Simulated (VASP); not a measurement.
Wanted: the native input for a VASP 6.6.1 run.

- Task: single point
- Functional: LDA
- Potentials or basis: VASP PAW LDA potentials, release 64 (Mo_sv)
- Cutoff: 500 eV
- k mesh: 8 × 8 × 8
- Occupations: gaussian, width 0.1 eV
- Spin: no spin polarisation
- Dipole correction: no
- Further INCAR settings: ALGO = Normal; EDIFF = 1e-06; NBANDS = 13

The structure of Mo lies in POSCAR:

```
Mo
1.0
   -1.5563769229      1.5563769229      1.5563769229
    1.5563769229     -1.5563769229      1.5563769229
    1.5563769229      1.5563769229     -1.5563769229
Mo
1
Direct
    0.0000000000      0.0000000000      0.0000000000
```

These files were run (other wordings do the same):

INCAR

```
PREC = Accurate ; ENCUT = 500
EDIFF = 1E-6 ; ISMEAR = 0
SIGMA = 0.1 ; LREAL = False
LASPH = True ; NELM = 120
ALGO = Normal ; ISIF = 2
LWAVE = False ; LCHARG = False
GGA = CA ; NBANDS = 13
GGA_COMPAT = False
```

KPOINTS

```
regular mesh
0
Gamma
  8 8 8
```

Potentials or basis: VASP PAW LDA potentials, release 64 (Mo_sv).

Command:

```console
$ cat potpaw_LDA.64/Mo_sv/POTCAR > POTCAR
$ mpirun -np 1 vasp_std > vasp.out
```

It gave:

```yaml
Pressure: 1.2 GPa
Band_gap_on_the_k_mesh: zero (bands 7 and 8 overlap by 5.67 eV)
```

It took 4.9 s on 1 thread of Intel Xeon 8481C (shared host), peak memory 0.12 GiB.
